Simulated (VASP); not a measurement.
# Mn2ZnAs2 (P-3m1) in VASP: a series of runs

Mn2ZnAs2 is run at these levels: PBE, r2SCAN; tasks: single point.

All numbers are computed with VASP 6.6.1; they aren't measurements. Logs are shortened: lines on timing, memory, paths and dates and some standing lists are left out, and cuts for length are marked.

**1. The cell of the first run**

Symmetry: P-3m1, No. 164, trigonal system. Conventional cell: a = 4.099 Å, b = 4.099 Å, c = 6.572 Å, α = 90.00°, β = 90.00°, γ = 120.00°. Mn (site symmetry 3m) has 4 As at 2.53 to 2.62 Å and 3 Mn at 2.92 Å and 3 Zn at 3.39 Å within 3.4 Å. Zn (site symmetry -3m) has 6 As at 2.82 Å and 6 Mn at 3.39 Å within 3.7 Å. Within 3.3 Å of As (site symmetry 3m) lie 4 Mn at 2.53 to 2.62 Å and 3 Zn at 2.82 Å.

**2. Single point, PBE**

INCAR

```
ALGO     = Normal         # electronic algorithm
EDIFF    = 1E-6           # SCF threshold, eV
ENCUT    = 520            # plane-wave cutoff, eV
GGA      = PE             # functional
ISIF     = 2              # what is computed and relaxed
ISMEAR   = -1             # smearing method
LASPH    = True           # aspherical terms in the spheres
LCHARG   = False          # write CHGCAR
LREAL    = False          # projectors in reciprocal space
LWAVE    = False          # write WAVECAR
NBANDS   = 32             # bands
NELM     = 100            # most SCF steps
PREC     = Accurate       # precision mode
SIGMA    = 0.05           # smearing width, eV
```

KPOINTS

```
k-points
0
Gamma
  8 8 5
```

POSCAR

```
Mn2ZnAs2
1.0
    4.0990000000      0.0000000000      0.0000000000
   -2.0495000000      3.5498381300      0.0000000000
    0.0000000000      0.0000000000      6.5720000000
Mn Zn As
2 1 2
Direct
    0.3333333300      0.6666666700      0.3694400000
    0.6666666700      0.3333333300      0.6305600000
    0.0000000000      0.0000000000      0.0000000000
    0.3333333300      0.6666666700      0.7679300000
    0.6666666700      0.3333333300      0.2320700000
```

Potentials or basis: VASP PAW PBE potentials, release 64 (Mn_pv, Zn, As).

The run is started by

```sh
> cat potpaw_PBE.64/Mn_pv/POTCAR potpaw_PBE.64/Zn/POTCAR potpaw_PBE.64/As/POTCAR > POTCAR
> mpirun -np 1 vasp_std > vasp.out
```

OUTCAR:

```text
EDIFF = 1E-6
   ENCUT = 520
   GGA = PE
   ISIF = 2
   ISMEAR = -1
   LASPH = True
   LREAL = False
   NELM = 100
   PREC = Accurate

 ion  position               nearest neighbor table
   1  0.333  0.667  0.369-   5 2.53   5 2.53   5 2.53   4 2.62   2 2.92   2 2.92   2 2.92
   2  0.667  0.333  0.631-   4 2.53   4 2.53   4 2.53   5 2.62   1 2.92   1 2.92   1 2.92
   3  0.000  0.000  0.000-   4 2.82   5 2.82   4 2.82   5 2.82   5 2.82   4 2.82
   4  0.333  0.667  0.768-   2 2.53   2 2.53   2 2.53   1 2.62   3 2.82   3 2.82   3 2.82
   5  0.667  0.333  0.232-   1 2.53   1 2.53   1 2.53   2 2.62   3 2.82   3 2.82   3 2.82

  LATTYP: Found a hexagonal cell.
 ALAT       =     4.0990000000
 C/A-ratio  =     1.6033178824

  Lattice vectors:

 A1 = (   4.0990000000,   0.0000000000,   0.0000000000)
 A2 = (  -2.0495000000,   3.5498381300,   0.0000000000)
 A3 = (   0.0000000000,   0.0000000000,   6.5720000000)

Analysis of symmetry for initial positions (statically):
=====================================================================
 Subroutine PRICEL returns:
 Original cell was already a primitive cell.

 Routine SETGRP: Setting up the symmetry group for a
 hexagonal supercell.

 Subroutine GETGRP returns: Found 12 space group operations
 (whereof 12 operations were pure point group operations)
 out of a pool of 24 trial point group operations.

The static configuration has the point symmetry D_3d.

Analysis of symmetry for dynamics (positions and initial velocities):
=====================================================================
 Subroutine PRICEL returns:
 Original cell was already a primitive cell.

 Routine SETGRP: Setting up the symmetry group for a
 hexagonal supercell.

 Subroutine GETGRP returns: Found 12 space group operations
 (whereof 12 operations were pure point group operations)
 out of a pool of 24 trial point group operations.

The dynamic configuration has the point symmetry D_3d.

 Subroutine INISYM returns: Found 12 space group operations
 (whereof 12 operations are pure point group operations),
 and found     1 'primitive' translations

----------------------------------------------------------------------------------------

                                     Primitive cell

  volume of cell :      95.6278

  direct lattice vectors                    reciprocal lattice vectors
     4.099000000  0.000000000  0.000000000     0.243961942  0.140851493  0.000000000
    -2.049500000  3.549838130  0.000000000     0.000000000  0.281702986  0.000000000
     0.000000000  0.000000000  6.572000000     0.000000000  0.000000000  0.152160682

  length of vectors
     4.099000000  4.099000000  6.572000000     0.281702986  0.281702986  0.152160682

  position of ions in fractional coordinates (direct lattice)
     0.333333330  0.666666670  0.369440000
     0.666666670  0.333333330  0.630560000
     0.000000000  0.000000000  0.000000000
     0.333333330  0.666666670  0.767930000
     0.666666670  0.333333330  0.232070000

  ion indices of the primitive-cell ions
   primitive index   ion index
                 1           1
                 2           2
                 3           3
                 4           4
                 5           5

----------------------------------------------------------------------------------------

 KPOINTS: k-points

Automatic generation of k-mesh.
 Grid dimensions read from file:
 generate k-points for:    8    8    5

 Generating k-lattice:

  Cartesian coordinates                     Fractional coordinates (reciprocal lattice)
     0.030495243  0.017606437  0.000000000     0.125000000  0.000000000  0.000000000
     0.000000000  0.035212873  0.000000000     0.000000000  0.125000000  0.000000000
     0.000000000  0.000000000  0.030432136     0.000000000  0.000000000  0.200000000

  Length of vectors
     0.035212873  0.035212873  0.030432136

  Shift w.r.t. Gamma in fractional coordinates (k-lattice)
     0.000000000  0.000000000  0.000000000

 Subroutine IBZKPT returns following result:
 ===========================================

 Found     40 irreducible k-points:

 Following reciprocal coordinates:
            Coordinates               Weight
  0.000000  0.000000  0.000000      1.000000
  0.125000 -0.000000  0.000000      6.000000
  0.250000 -0.000000  0.000000      6.000000
  0.375000  0.000000  0.000000      6.000000
  0.500000 -0.000000  0.000000      3.000000
  0.125000  0.125000  0.000000      6.000000
[... 16 lines left out ...]
 -0.125000  0.500000  0.200000     12.000000
  0.250000  0.250000  0.200000     12.000000
 [... further k-points ...]
   k-points           NKPTS =     40   k-points in BZ     NKDIM =     40   number of bands    NBANDS=     32
   number of dos      NEDOS =    301   number of ions     NIONS =      5
   total plane-waves  NPLWV =  45000
   dimension x,y,z NGX =    30 NGY =   30 NGZ =   50
   dimension x,y,z NGXF=    60 NGYF=   60 NGZF=  100
   ions per type =               2   1   2
   NGX,Y,Z   is equivalent  to a cutoff of  12.17, 12.17, 12.65 a.u.
   NGXF,Y,Z  is equivalent  to a cutoff of  24.33, 24.33, 25.30 a.u.
 SYSTEM =  unknown system
   PREC   = accura    normal or accurate (medium, high low for compatibility)
   ISTART =      0    job   : 0-new  1-cont  2-samecut
   ICHARG =      2    charge: 1-file 2-atom 10-const
   ISPIN  =      1    spin polarized calculation?
   LNONCOLLINEAR =      F non collinear calculations
   LSORBIT =      F    spin-orbit coupling
   LASPH  =      T    aspherical Exc in radial PAW
   ENCUT  =  520.0 eV  38.22 Ry    6.18 a.u.   7.62  7.62 12.22*2*pi/ulx,y,z
   NELM   =    100;   NELMIN=  2; NELMDL= -5     # of ELM steps
   EDIFF  = 0.1E-05   stopping-criterion for ELM
   LREAL  =      F    real-space projection
   EDIFFG = 0.1E-04   stopping-criterion for IOM
   NSW    =      0    number of steps for IOM
   IBRION =     -1    ionic relax: 0-MD 1-quasi-New 2-CG
   NFREE  =      0    steps in history (QN), initial steepest desc. (CG)
   ISIF   =      2    stress and relaxation
   ISYM   =      2    0-nonsym 1-usesym 2-fastsym
   POTIM  = 0.5000    time-step for ionic-motion
   TEBEG  =    0.0;   TEEND  =   0.0 temperature during run
   PSTRESS=    0.0 pullay stress
   NELECT =      48.0000    total number of electrons
   NUPDOWN=      -1.0000    fix difference up-down
   EMIN   =  10.00;   EMAX   =-10.00  energy-range for DOS
   EFERMI =   0.00;   METHOD = LEGACY
   ISMEAR =    -1;   SIGMA  =   0.05  broadening in eV -4-tet -1-fermi 0-gaus
   EFERMI_NEDOS =   21; number of points for ismear=-14 and -15
   IALGO  =     38    algorithm
   IMIX   =      4    mixing-type and parameters
     AMIX     =   0.40;   BMIX     =  1.00
     AMIX_MAG =   1.60;   BMIX_MAG =  1.00
  volume/ion in A,a.u.               =      19.13       129.07
  Fermi-wavevector in a.u.,A,eV,Ry     =   1.301050  2.458628 23.030996  1.692730
  Thomas-Fermi vector in A             =   2.432209
   LORBIT       =      0    0 simple, 1 ext, 2 COOP (PROOUT), +10 PAW based schemes
   GGA     = PE    functional components
   LHFCALC =     F    Hartree Fock is set to
   AEXX    =    0.0000 exact exchange contribution
   IVDW    =     0    specifies the selected vdW correction
   LEPSILON=     F    determine dielectric tensor
   LRPA    =     F    only Hartree local field effects (RPA)
 non-spin polarized calculation
  energy-cutoff  :      520.00
  volume of cell :       95.63
 maximum number of plane-waves:      2601
   NGX = 15   NGY = 15   NGZ = 25

 number of electron      48.0000018 magnetization

 Free energy of the ion-electron system (eV)
  ---------------------------------------------------
  ext. energy  EPLUGINS =         0.00000000
  ---------------------------------------------------
  free energy    TOTEN  =       -26.09991143 eV

  energy without entropy =      -26.01385558  energy(sigma->0) =      -26.05688350

 E-fermi :   4.5084     XC(G=0): -10.5242

 val. band max:        4.5079270542   @ k =   0.0000   0.0000   0.2000
 cond. band min:       4.5174423653   @ k =   0.3750   0.2500   0.4000
 fundamental gap:      0.0095153111
 Fermi energy:         4.5083993321

 k-point     1 :       0.0000    0.0000    0.0000
  band No.  band energies     occupation
      1     -43.2560      2.00000
      2     -43.2560      2.00000
      3     -43.2265      2.00000
      4     -43.2265      2.00000
      5     -43.1574      2.00000
      6     -43.1272      2.00000
[... 24 lines left out ...]
     31       7.7484      0.00000
     32       9.6722      0.00000

 k-point     2 :       0.1250   -0.0000    0.0000
  band No.  band energies     occupation
      1     -43.2566      2.00000
      2     -43.2560      2.00000
      3     -43.2283      2.00000
      4     -43.2260      2.00000
      5     -43.1556      2.00000
      6     -43.1277      2.00000
[... 24 lines left out ...]
     31       8.1988      0.00000
     32       8.9369      0.00000

 k-point     3 :       0.2500   -0.0000    0.0000
  band No.  band energies     occupation
      1     -43.2579      2.00000
      2     -43.2558      2.00000
      3     -43.2328      2.00000
      4     -43.2251      2.00000
      5     -43.1511      2.00000
      6     -43.1293      2.00000
[... 24 lines left out ...]
     31       7.9612      0.00000
     32       9.2888      0.00000

 k-point     4 :       0.3750    0.0000    0.0000
  band No.  band energies     occupation
      1     -43.2592      2.00000
      2     -43.2552      2.00000
      3     -43.2373      2.00000
      4     -43.2242      2.00000
      5     -43.1458      2.00000
      6     -43.1319      2.00000
[... 654 lines left out ...]
     31       8.7141      0.00000
     32       9.3886      0.00000

 k-point    23 :      -0.1250    0.5000    0.2000
  band No.  band energies     occupation
      1     -43.2605      2.00000
      2     -43.2534      2.00000
      3     -43.2402      2.00000
      4     -43.2236      2.00000
      5     -43.1430      2.00000
      6     -43.1337      2.00000
[... 24 lines left out ...]
     31       8.7225      0.00000
     32       9.1416      0.00000

 k-point    24 :       0.2500    0.2500    0.2000
  band No.  band energies     occupation
      1     -43.2611      2.00000
      2     -43.2521      2.00000
      3     -43.2411      2.00000
      4     -43.2233      2.00000
      5     -43.1430      2.00000
      6     -43.1336      2.00000
[... 24 lines left out ...]
     31       8.9876      0.00000
     32      10.0961      0.00000

 [... further k-points ...]
[... 5 lines left out ...]
  --------------------------------------------------------------------------------------
  -------------------------------------------------------------------------------------
  Total       -8.8356432     -8.8356432    -10.7437733      0.0000000      0.0000000      0.0000000
  in kB     -148.0351088   -148.0351088   -180.0045132      0.0000000      0.0000000      0.0000000
  external PRESSURE =    -158.6915769 kB  Pullay stress =       0.0000000 kB

 VOLUME and BASIS-vectors are now :
 -----------------------------------------------------------------------------
  energy-cutoff  :      520.00
  volume of cell :       95.63
      direct lattice vectors                 reciprocal lattice vectors
     4.099000000  0.000000000  0.000000000     0.243961942  0.140851493  0.000000000
    -2.049500000  3.549838130  0.000000000     0.000000000  0.281702986  0.000000000
     0.000000000  0.000000000  6.572000000     0.000000000  0.000000000  0.152160682

 POSITION                                       TOTAL-FORCE (eV/Angst)
 -----------------------------------------------------------------------------------
     -0.00000      2.36656      2.42796         0.000000     -0.000000      0.852598
      2.04950      1.18328      4.14404         0.000000      0.000000     -0.852598
      0.00000      0.00000      0.00000        -0.000000      0.000000      0.000000
     -0.00000      2.36656      5.04684         0.000000     -0.000000     -1.966221
      2.04950      1.18328      1.52516        -0.000000      0.000000      1.966221
 -----------------------------------------------------------------------------------
    total drift:                                0.000000      0.000000      0.000000

  FREE ENERGIE OF THE ION-ELECTRON SYSTEM (eV)
  ---------------------------------------------------
  free  energy   TOTEN  =       -26.0999114271 eV

  energy  without entropy=      -26.0138555759  energy(sigma->0) =      -26.05688350
```

It took 54 s on 1 thread of AMD EPYC 9R45 (Zen 5), shared host; peak memory 0.25 GiB.

What came out:

| Item | Value |
| --- | --- |
| Free energy | -26.0999 eV |
| Pressure | -15.9 GPa |
| Largest force | 1.966 eV/Å |
| Band gap on the k mesh | zero (bands 24 and 25 overlap by 0.18 eV) |

Forces in eV/Å, atoms in the order of the input:
```
Mn   0.000  0.000  0.853
Mn   0.000  0.000 -0.853
Zn   0.000  0.000  0.000
As   0.000  0.000 -1.966
As   0.000  0.000  1.966
```

Levels at points of the mesh, in eV from the Fermi level:
| k point | band 20 | band 21 | band 22 | band 23 | band 24 | band 25 | band 26 | band 27 | band 28 | band 29 |
| --- | --- | --- | --- | --- | --- | --- | --- | --- | --- | --- |
| (0.00, 0.00, 0.00) | -0.89 | -0.89 | 0.02 | 0.02 | 0.02 | 0.76 | 1.74 | 1.87 | 1.87 | 1.89 |
| (0.50, 0.00, 0.00) | -1.04 | -1.03 | -0.55 | -0.28 | -0.09 | 0.07 | 0.10 | 0.18 | 0.60 | 1.22 |

Caveat: the cell stands under tension; the run has no spin polarisation; forces of over 1 eV/Å act on the atoms, so gaps and moduli don't describe the material at rest. Spin polarisation is off, so any magnetic state and its effect on volume and gap are missing.

**3. Single point, r2SCAN**

POSCAR is that of step 2.

INCAR.step1

```
SYSTEM = Mn2ZnAs2
PREC = Accurate ; ENCUT = 520
ISMEAR = -1 ; SIGMA = 0.05
LREAL = .FALSE. ; LASPH = .TRUE.
NELM = 80 ; NBANDS = 32
GGA = PE ; ALGO = Normal
EDIFF = 1E-4 ; LWAVE = .TRUE.
LCHARG = .FALSE.
```

INCAR.step2

```
SYSTEM = Mn2ZnAs2
PREC = Accurate ; ENCUT = 520
EDIFF = 1E-6 ; ISMEAR = -1
SIGMA = 0.05 ; LREAL = .FALSE.
LASPH = .TRUE. ; NELM = 80
ALGO = Normal ; ISIF = 2
LWAVE = .FALSE. ; LCHARG = .FALSE.
METAGGA = R2SCAN ; LMIXTAU = .TRUE.
NBANDS = 32 ; ISTART = 1
```

KPOINTS

```
regular mesh
0
G
  8 8 5
  0 0 0
```

Potentials or basis: VASP PAW PBE potentials, release 64 (Mn_pv, Zn, As).

The run is started by

```sh
> cat potpaw_PBE.64/Mn_pv/POTCAR potpaw_PBE.64/Zn/POTCAR potpaw_PBE.64/As/POTCAR > POTCAR
> cp INCAR.step1 INCAR
> mpirun -np 1 vasp_std > vasp.out
> cp INCAR.step2 INCAR
> mpirun -np 1 vasp_std > vasp.out
```

It took 3.8 min on 1 thread of AMD EPYC 9R45 (Zen 5), shared host; peak memory 0.26 GiB.

The run converged. Its results:

```
Free energy            : -64.3726 eV
Pressure               : -18.8 GPa
Largest force          : 2.265 eV/Å
Band gap on the k mesh : zero (bands 24 and 25 overlap by 0.13 eV)
```

Forces in eV/Å, atoms in the order of the input:
```
Mn   0.000  0.000  0.845
Mn   0.000  0.000 -0.845
Zn   0.000  0.000  0.000
As   0.000  0.000 -2.265
As   0.000  0.000  2.265
```

Stress tensor (GPa, compression positive):
```
-17.65   0.00   0.00
  0.00 -17.65   0.00
  0.00   0.00 -21.00
```

Levels at points of the mesh, in eV from the Fermi level:
```csv
k point,band 20,band 21,band 22,band 23,band 24,band 25,band 26,band 27,band 28,band 29
"(0.00, 0.00, 0.00)",-0.91,-0.91,-0.05,0.02,0.02,1.08,1.85,1.89,1.89,1.93
"(0.50, 0.00, 0.00)",-1.14,-1.04,-0.62,-0.37,-0.04,0.06,0.09,0.20,0.63,1.36
```

Caveat: the cell stands under tension; the PAW data sets were made with another functional, which shifts forces and pressure a little; the run has no spin polarisation. Spin polarisation is off, so any magnetic state and its effect on volume and gap are missing.

(Continued in part 2 of 2.)
